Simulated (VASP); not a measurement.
K3Ta4SnO12 (a cell with a defect): relaxation of the atoms with PBEsol

The system is K3Ta4SnO12 (a cell with a defect).

```
Sn K Ta O
1.0
     7.97088    0.00000    0.00000
     0.00000    7.97088    0.00000
     0.00000    0.00000    7.97088
Sn K Ta O
2 6 8 24
Cartesian
  7.9407 7.9523 7.9698
  4.0019 3.9968 3.9352
  0.0058 0.0135 3.9569
  0.0366 3.9666 0.0127
  7.9576 3.9792 3.9379
  3.9706 0.0197 7.9513
  4.0090 7.9459 4.0129
  4.0211 3.9719 7.9566
  1.9762 2.0000 1.9948
  2.0114 1.9605 5.9593
  2.0340 5.9969 2.0065
  2.0051 6.0028 5.9913
  5.9656 1.9892 2.0149
  5.9831 1.9891 6.0180
  5.9971 5.9672 1.9731
  5.9704 5.9678 5.9531
  1.9940 2.0034 7.9688
  2.0221 1.9893 3.9899
  2.0179 5.9553 0.0123
  2.0026 5.9621 3.9515
  5.9831 2.0066 0.0067
  5.9542 1.9779 3.9694
  5.9620 5.9810 7.9701
  6.0184 5.9738 4.0018
  7.9578 2.0061 1.9712
  7.9649 2.0188 5.9989
  7.9422 5.9873 2.0153
  7.9686 5.9575 5.9583
  4.0118 2.0050 1.9946
  3.9906 2.0058 5.9920
  3.9739 5.9820 2.0216
  3.9633 5.9626 5.9844
  2.0022 7.9497 1.9613
  1.9919 0.0143 5.9580
  2.0413 3.9852 2.0158
  2.0365 4.0130 5.9774
  5.9652 7.9567 1.9983
  5.9680 7.9621 5.9514
  5.9687 3.9982 1.9827
  6.0047 3.9990 6.0040
```

```
Program                : VASP 6.6.1
Task                   : relaxation of the atoms
Functional             : PBEsol
Potentials or basis    : VASP PAW PBE potentials, release 64 (Sn_d, K_sv, Ta_pv, O)
Cutoff                 : 520 eV
k mesh                 : 1 × 1 × 1, shifted
Occupations            : fermi-dirac, width 0.05 eV
Spin                   : no spin polarisation
Dipole correction      : no
Further INCAR settings : LREAL = Auto; ALGO = Normal; EDIFF = 1e-07; ISYM = -1; IBRION = 2; EDIFFG = -0.03; NSW = 100
```

| Item | Value |
| --- | --- |
| Energy gained by relaxing | 13.0 meV/atom |
| Ionic steps | 43 |
| Pressure after relaxing | 3.2 GPa |
| Largest force after relaxing | 0.030 eV/Å |

Forces on the atoms (eV/Å):
```
Sn   0.027  0.007 -0.012
Sn   0.023 -0.015 -0.008
K    0.002 -0.005  0.011
K   -0.009  0.006 -0.004
K    0.001  0.005  0.008
K    0.010 -0.008  0.003
K   -0.010  0.002 -0.005
K   -0.005  0.003 -0.002
Ta   0.014 -0.008  0.002
Ta   0.013  0.000  0.001
Ta   0.016 -0.001  0.006
Ta   0.016 -0.002 -0.020
Ta  -0.008  0.008  0.005
Ta  -0.015 -0.007 -0.014
Ta  -0.010 -0.004  0.009
Ta   0.000  0.010 -0.001
O   -0.004  0.000 -0.003
O   -0.023  0.002 -0.001
O   -0.001  0.008 -0.005
O   -0.002  0.011 -0.009
O   -0.008 -0.004 -0.004
O   -0.001  0.024  0.000
O   -0.001  0.004 -0.007
O   -0.001 -0.012  0.009
O   -0.003 -0.006  0.004
O    0.004 -0.007  0.005
O   -0.007  0.007 -0.020
O    0.009  0.005  0.018
O   -0.004  0.009  0.002
O   -0.005  0.015 -0.002
O   -0.007 -0.004  0.008
O    0.003 -0.006 -0.014
O   -0.003 -0.001 -0.006
O   -0.010 -0.011  0.013
O   -0.005  0.008 -0.002
O    0.002 -0.007 -0.007
O    0.004 -0.016  0.005
O    0.007 -0.014  0.010
O   -0.012  0.002  0.014
O    0.003  0.003  0.005
```

Stress tensor (GPa, compression positive):
```
 3.16 -0.48 -0.23
-0.48  3.42 -0.45
-0.23 -0.45  2.93
```

Step by step:
```csv
step,energy change (eV),largest force (eV/Å),pressure (GPa)
1,0.0000,1.7125,2.76
3,-0.2547,0.8097,2.53
5,-0.3392,0.3268,2.52
7,-0.3644,0.1787,2.52
9,-0.3724,0.0950,2.52
11,-0.3765,0.1103,2.51
13,-0.3809,0.1214,2.51
15,-0.3836,0.1195,2.52
17,-0.3905,0.1504,2.54
19,-0.4177,0.3816,2.76
21,-0.4200,0.4437,2.82
23,-0.4212,0.4840,2.86
25,-0.4269,0.4872,2.94
27,-0.4334,0.4483,3.07
29,-0.4619,0.2181,3.09
31,-0.4681,0.3516,3.13
33,-0.4876,0.1682,3.17
35,-0.4966,0.1720,3.20
37,-0.5135,0.0726,3.21
39,-0.5160,0.0563,3.20
41,-0.5176,0.0366,3.18
43,-0.5184,0.0298,3.17
```

Final structure:
```
Sn K Ta O
1.0
     7.97088    0.00000    0.00000
     0.00000    7.97088    0.00000
     0.00000    0.00000    7.97088
Sn K Ta O
2 6 8 24
Direct
  0.97166 0.99308 0.96364
  0.47279 0.49583 0.46294
  0.00127 0.00045 0.49795
  0.00136 0.49974 0.00021
  0.99987 0.50013 0.50002
  0.49943 0.00052 0.00010
  0.50142 0.00031 0.50039
  0.50148 0.50011 0.99822
  0.24717 0.24542 0.24638
  0.25180 0.25067 0.75087
  0.24761 0.75480 0.24699
  0.25244 0.74967 0.75015
  0.75293 0.24967 0.24969
  0.74783 0.25461 0.74674
  0.75201 0.75071 0.25079
  0.74657 0.74518 0.74604
  0.25352 0.25176 0.00207
  0.25636 0.25525 0.50144
  0.25184 0.74858 0.00159
  0.25521 0.74513 0.50118
  0.75499 0.24635 0.00089
  0.75301 0.24752 0.50128
  0.75637 0.75481 0.00119
  0.75250 0.75252 0.50172
  0.00276 0.25232 0.25218
  0.00152 0.24436 0.75587
  0.00195 0.74840 0.25257
  0.00152 0.75710 0.75648
  0.50218 0.25703 0.25712
  0.50202 0.24812 0.75193
  0.50153 0.74385 0.25569
  0.50220 0.75225 0.75298
  0.25491 0.00058 0.25395
  0.24923 0.99991 0.75236
  0.26093 0.50041 0.26017
  0.25109 0.49997 0.75049
  0.75147 0.99998 0.24900
  0.76044 0.00040 0.76037
  0.74965 0.49991 0.25274
  0.75438 0.50054 0.75259
```

Levels at points of the mesh, in eV from the Fermi level:
| k point | band 154 | band 155 | band 156 | band 157 | band 158 | band 159 |
| --- | --- | --- | --- | --- | --- | --- |
| (0.25, 0.25, 0.25) | -3.38 | -3.37 | -2.96 | 0.00 | 0.08 | 0.10 |

Wall time 88 min on 1 thread of Intel(R) Xeon(R) Platinum 8488C (Sapphire Rapids) (shared host), peak memory 0.6 GiB.

Caveat: the PAW data sets were made with another functional, which shifts forces and pressure a little; spin-orbit coupling is left out, which moves the levels of the heavy elements.
